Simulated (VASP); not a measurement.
# SnBi4Te (P4/mmm) in VASP: single point with PBE

Aim: the single point of SnBi4Te with PBE.

All numbers are computed with VASP 6.6.1; they aren't measurements. Logs are shortened: lines on timing, memory, paths and dates and some standing lists are left out, and cuts for length are marked.

## (1) The cell of the first run

The structure is tetragonal, space group P4/mmm (No. 123). The conventional cell has a = 4.610 Å, b = 4.610 Å, c = 9.678 Å, α = 90.00°, β = 90.00°, γ = 90.00°. Sn (site symmetry 4/mmm) has 2 Bi at 3.16 Å and 4 Te at 3.26 Å within 4.2 Å. Within 4.2 Å of Bi (site symmetry 4mm) lie 1 Te at 3.20 Å and 5 Bi at 3.26 to 3.28 Å. Within 4.2 Å of Bi (site symmetry 4mm) lie 1 Sn at 3.16 Å and 5 Bi at 3.26 to 3.35 Å. Within 4.2 Å of Te (site symmetry 4/mmm) lie 2 Bi at 3.20 Å and 4 Sn at 3.26 Å.

## (2) Single point, PBE

The input, INCAR:

```
ALGO = Normal
EDIFF = 1E-6
ENCUT = 500
GGA = PE
GGA_COMPAT = F
ISIF = 2
ISMEAR = 0
LASPH = T
LCHARG = F
LREAL = F
LWAVE = F
NBANDS = 92
NELM = 120
PREC = Accurate
SIGMA = 0.2
```

The input, KPOINTS:

```
k-points
0
Gamma
  6 6 1
```

The input, POSCAR:

```
SnBi4Te
1.0
    4.6098776472      0.0000000000      0.0000000000
    0.0000000000      4.6098776472      0.0000000000
    0.0000000000      0.0000000000     19.3556049512
Sn Bi Te
2 8 2
Direct
    0.0000000000      0.0000000000      0.0000000000
    0.0000000000      0.0000000000      0.5000000000
    0.5000000000      0.5000000000      0.3346642278
    0.5000000000      0.5000000000      0.8346642278
    0.5000000000      0.5000000000      0.1653357722
    0.5000000000      0.5000000000      0.6653357722
    0.0000000000      0.0000000000      0.3365897708
    0.0000000000      0.0000000000      0.8365897708
    0.0000000000      0.0000000000      0.1634102292
    0.0000000000      0.0000000000      0.6634102292
    0.5000000000      0.5000000000      0.0000000000
    0.5000000000      0.5000000000      0.5000000000
```

Potentials or basis: VASP PAW PBE potentials, release 64 (Sn_d, Bi_d, Te).

Command:

```sh
cat potpaw_PBE.64/Sn_d/POTCAR potpaw_PBE.64/Bi_d/POTCAR potpaw_PBE.64/Te/POTCAR > POTCAR
mpirun -np 1 vasp_std > vasp.out
```

OUTCAR:

```text
EDIFF = 1E-6
   ENCUT = 500
   GGA = PE
   ISIF = 2
   ISMEAR = 0
   LASPH = T
   LREAL = F
   NELM = 120
   PREC = Accurate

 ion  position               nearest neighbor table
   1  0.000  0.000  0.000-   8 3.16   9 3.16  11 3.26  11 3.26  11 3.26  11 3.26
   2  0.000  0.000  0.500-   7 3.16  10 3.16  12 3.26  12 3.26  12 3.26  12 3.26
   3  0.500  0.500  0.335-  12 3.20   7 3.26   7 3.26   7 3.26   7 3.26   5 3.28
   4  0.500  0.500  0.835-  11 3.20   8 3.26   8 3.26   8 3.26   8 3.26   6 3.28
   5  0.500  0.500  0.165-  11 3.20   9 3.26   9 3.26   9 3.26   9 3.26   3 3.28
   6  0.500  0.500  0.665-  12 3.20  10 3.26  10 3.26  10 3.26  10 3.26   4 3.28
   7  0.000  0.000  0.337-   2 3.16   3 3.26   3 3.26   3 3.26   3 3.26   9 3.35
   8  0.000  0.000  0.837-   1 3.16   4 3.26   4 3.26   4 3.26   4 3.26  10 3.35
   9  0.000  0.000  0.163-   1 3.16   5 3.26   5 3.26   5 3.26   5 3.26   7 3.35
  10  0.000  0.000  0.663-   2 3.16   6 3.26   6 3.26   6 3.26   6 3.26   8 3.35
  11  0.500  0.500  0.000-   4 3.20   5 3.20   1 3.26   1 3.26   1 3.26   1 3.26
  12  0.500  0.500  0.500-   3 3.20   6 3.20   2 3.26   2 3.26   2 3.26   2 3.26
[... 7 lines left out ...]
 A1 = (   4.6098776472,   0.0000000000,   0.0000000000)
 A2 = (   0.0000000000,   4.6098776472,   0.0000000000)
 A3 = (   0.0000000000,   0.0000000000,  19.3556049512)

Analysis of symmetry for initial positions (statically):
=====================================================================
 Subroutine PRICEL returns following result:

  LATTYP: Found a simple tetragonal cell.
 ALAT       =     4.6098776472
 C/A-ratio  =     2.0993621125

  Lattice vectors:

 A1 = (   4.6098776472,   0.0000000000,   0.0000000000)
 A2 = (   0.0000000000,   4.6098776472,   0.0000000000)
 A3 = (   0.0000000000,   0.0000000000,   9.6778024756)

   2 primitive cells build up your supercell.

 Routine SETGRP: Setting up the symmetry group for a
 simple tetragonal supercell.

 Subroutine GETGRP returns: Found 16 space group operations
 (whereof 16 operations were pure point group operations)
 out of a pool of 16 trial point group operations.

The static configuration has the point symmetry D_4h.

Analysis of symmetry for dynamics (positions and initial velocities):
=====================================================================
 Subroutine PRICEL returns following result:

  LATTYP: Found a simple tetragonal cell.
 ALAT       =     4.6098776472
 C/A-ratio  =     2.0993621125

  Lattice vectors:

[... 116 lines left out ...]
   PSTRESS=    0.0 pullay stress
   NELECT =     160.0000    total number of electrons
   NUPDOWN=      -1.0000    fix difference up-down
   EMIN   =  10.00;   EMAX   =-10.00  energy-range for DOS
   EFERMI =   0.00;   METHOD = LEGACY
   ISMEAR =     0;   SIGMA  =   0.20  broadening in eV -4-tet -1-fermi 0-gaus
   EFERMI_NEDOS =   21; number of points for ismear=-14 and -15
   IALGO  =     38    algorithm
   IMIX   =      4    mixing-type and parameters
     AMIX     =   0.40;   BMIX     =  1.00
     AMIX_MAG =   1.60;   BMIX_MAG =  1.00
  volume/ion in A,a.u.               =      34.28       231.31
  Fermi-wavevector in a.u.,A,eV,Ry     =   1.195051  2.258318 19.431106  1.428146
  Thomas-Fermi vector in A             =   2.331026
   LORBIT       =      0    0 simple, 1 ext, 2 COOP (PROOUT), +10 PAW based schemes
   GGA     = PE    functional components
   LHFCALC =     F    Hartree Fock is set to
   AEXX    =    0.0000 exact exchange contribution
   IVDW    =     0    specifies the selected vdW correction
   LEPSILON=     F    determine dielectric tensor
   LRPA    =     F    only Hartree local field effects (RPA)
 non-spin polarized calculation
 Gauss-broadening in eV      SIGMA  =   0.20
  energy-cutoff  :      500.00
  volume of cell :      411.33
 maximum number of plane-waves:     10475
 NGX is ok and might be reduce to    36

 number of electron     160.0000004 magnetization

 Free energy of the ion-electron system (eV)
  ---------------------------------------------------
  ext. energy  EPLUGINS =         0.00000000
  ---------------------------------------------------
  free energy    TOTEN  =       -45.42858001 eV

  energy without entropy =      -45.31262074  energy(sigma->0) =      -45.37060038

 E-fermi :   6.3830     XC(G=0):  -9.4935

 val. band max:        6.3512664941   @ k =   0.0000   0.0000   0.0000
 cond. band min:       6.4202384077   @ k =   0.5000   0.0000   0.0000
 fundamental gap:      0.0689719136
 Fermi energy:         6.3829541533

 k-point     1 :       0.0000    0.0000    0.0000
  band No.  band energies     occupation
      1     -16.7487      2.00000
      2     -16.7484      2.00000
      3     -16.6919      2.00000
      4     -16.6919      2.00000
      5     -16.6864      2.00000
      6     -16.6864      2.00000
[... 939 lines left out ...]
     91      10.5510      0.00000
     92      11.0523      0.00000

------------------------ aborting loop because EDIFF is reached ----------------------------------------

  FORCE on cell =-STRESS in cart. coord.  units (eV):
  Direction    XX          YY          ZZ          XY          YZ          ZX
  --------------------------------------------------------------------------------------
  -------------------------------------------------------------------------------------
  Total        2.0832095      2.0832095     -2.8544353      0.0000000     -0.0000000      0.0000000
  in kB        8.1144295      8.1144295    -11.1184753      0.0000000     -0.0000000      0.0000000
  external PRESSURE =       1.7034612 kB  Pullay stress =       0.0000000 kB

 VOLUME and BASIS-vectors are now :
 -----------------------------------------------------------------------------
  energy-cutoff  :      500.00
  volume of cell :      411.33
      direct lattice vectors                 reciprocal lattice vectors
     4.609877647  0.000000000  0.000000000     0.216925497  0.000000000  0.000000000
     0.000000000  4.609877647  0.000000000     0.000000000  0.216925497  0.000000000
     0.000000000  0.000000000 19.355604951     0.000000000  0.000000000  0.051664621

 POSITION                                       TOTAL-FORCE (eV/Angst)
 -----------------------------------------------------------------------------------
      0.00000      0.00000      0.00000        -0.000000     -0.000000     -0.000000
      0.00000      0.00000      9.67780        -0.000000     -0.000000     -0.000000
      2.30494      2.30494      6.47763        -0.000000     -0.000000      0.100919
      2.30494      2.30494     16.15543        -0.000000     -0.000000      0.100919
      2.30494      2.30494      3.20017        -0.000000     -0.000000     -0.100919
      2.30494      2.30494     12.87798        -0.000000     -0.000000     -0.100919
      0.00000      0.00000      6.51490         0.000000      0.000000      0.042240
      0.00000      0.00000     16.19270        -0.000000     -0.000000      0.042240
      0.00000      0.00000      3.16290        -0.000000     -0.000000     -0.042240
      0.00000      0.00000     12.84071        -0.000000     -0.000000     -0.042240
      2.30494      2.30494      0.00000        -0.000000     -0.000000     -0.000000
      2.30494      2.30494      9.67780         0.000000      0.000000     -0.000000
 -----------------------------------------------------------------------------------
    total drift:                                0.000000      0.000000      0.000000

  FREE ENERGIE OF THE ION-ELECTRON SYSTEM (eV)
  ---------------------------------------------------
  free  energy   TOTEN  =       -45.4285800109 eV

  energy  without entropy=      -45.3126207401  energy(sigma->0) =      -45.37060038
```

OSZICAR:

```text
N       E                     dE             d eps       ncg     rms          rms(c)
DAV:   1     0.209395252579E+04    0.20940E+04   -0.74938E+04  1848   0.205E+03
DAV:   2     0.298021480121E+03   -0.17959E+04   -0.17682E+04  1840   0.610E+02
DAV:   3    -0.195370966734E+02   -0.31756E+03   -0.30690E+03  2060   0.245E+02
DAV:   4    -0.442341013621E+02   -0.24697E+02   -0.23980E+02  2052   0.675E+01
DAV:   5    -0.455214005655E+02   -0.12873E+01   -0.12634E+01  2496   0.136E+01    0.665E+00
DAV:   6    -0.454140184653E+02    0.10738E+00   -0.61070E-01  2584   0.891E+00    0.422E+00
DAV:   7    -0.454323932923E+02   -0.18375E-01   -0.36894E-01  2100   0.310E+00    0.556E-01
DAV:   8    -0.454278578509E+02    0.45354E-02   -0.44298E-02  2232   0.145E+00    0.480E-01
DAV:   9    -0.454284375512E+02   -0.57970E-03   -0.10694E-02  2268   0.482E-01    0.670E-02
DAV:  10    -0.454285396124E+02   -0.10206E-03   -0.64734E-04  2432   0.103E-01    0.649E-02
DAV:  11    -0.454285733633E+02   -0.33751E-04   -0.99629E-05  2212   0.527E-02    0.213E-02
DAV:  12    -0.454285793202E+02   -0.59568E-05   -0.25241E-05  1800   0.209E-02    0.186E-02
DAV:  13    -0.454285800109E+02   -0.69074E-06   -0.42252E-06  1800   0.140E-02
   1 F= -.45428580E+02 E0= -.45370600E+02  d E =-.115959E+00
```

stdout:

```text
POSCAR found type information on POSCAR SnBiTe
 POSCAR found :  3 types and      12 ions
 scaLAPACK will be used
 LDA part: xc-table for (Slater+PW92), standard interpolation
 POSCAR, INCAR and KPOINTS ok, starting setup
 FFT: planning ... GRIDC
 FFT: planning ... GRID_SOFT
 FFT: planning ... GRID
 WAVECAR not read
 entering main loop
```

Run time: 5.9 min. Hardware: 1 thread of Oxide Virtual Turin-like, shared host; peak memory 0.58 GiB.

What came out:

* Free energy: -45.4286 eV
* Pressure: 0.2 GPa
* Largest force: 0.101 eV/Å
* Band gap on the k mesh: zero (bands 80 and 81 overlap by 0.40 eV)

Forces in eV/Å, atoms in the order of the input:
```
Sn   0.000  0.000  0.000
Sn   0.000  0.000  0.000
Bi   0.000  0.000  0.101
Bi   0.000  0.000  0.101
Bi   0.000  0.000 -0.101
Bi   0.000  0.000 -0.101
Bi   0.000  0.000  0.042
Bi   0.000  0.000  0.042
Bi   0.000  0.000 -0.042
Bi   0.000  0.000 -0.042
Te   0.000  0.000  0.000
Te   0.000  0.000  0.000
```

Caveat: spin-orbit coupling is left out, which moves the levels of the heavy elements.

The gap in the log of VASP goes by the Fermi energy; the results here count the filled bands.